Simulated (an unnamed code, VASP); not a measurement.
**SnO2 in VASP and in the unnamed code**

```
Sn O
1.0
    -2.00007    2.00007    5.12368
     2.00007   -2.00007    5.12368
     2.00007    2.00007   -5.12368
Sn O
2 4
Direct
  0.76154 0.25385 0.50769
  0.00000 0.00000 0.00000
  0.79652 0.79652 0.00000
  0.95348 0.45348 0.50000
  0.20348 0.20348 0.00000
  0.54652 0.04652 0.50000
```

Alike in both runs: task single point; functional LDA; k mesh 10 × 10 × 10; occupations gaussian, width 0.05 eV; no spin polarisation.

|  | VASP | unnamed code |
| --- | --- | --- |
| version | VASP 6.6.1 | unnamed code |
| potentials or method | VASP PAW LDA potentials, release 64 (Sn_d, O) | scalar-relativistic, plane waves, PAW |
| plane-wave cutoff (eV) | 520 | 420 |
| valence electrons in the cell | 52 | 52 |

```tsv
	VASP	unnamed code	unnamed code less VASP
gap on the k mesh at the Fermi level (eV)	1.52	1.49	-0.029
least direct gap on the mesh (eV)	1.83	1.80	-0.030
pressure (GPa)	-2.9	-3.7	-0.82
traceless stress, the component that is largest in VASP (GPa)	1.80	1.90	+0.097
rms of the force components (eV/Å)	0.307	0.303	-0.0038
```

LDA's correlation is that of Perdew and Zunger in VASP and of Perdew and Wang (1992) in the unnamed code. Atom by atom the forces differ by 0.018 eV/Å (rms over components).

Cost of the runs:

- unnamed code: 33 s of wall time on 2 threads of an Arm Neoverse V2, started by `dft run input.yaml --threads 2 --pin off --max-ram 5120MiB --backend cpu --events-out ev --progress --plain --runs-dir out`.

Each run was timed once on a shared host, so it is rough. A time includes anything else that the run computed. The unnamed code was a development build. These times show the scale of the cost.
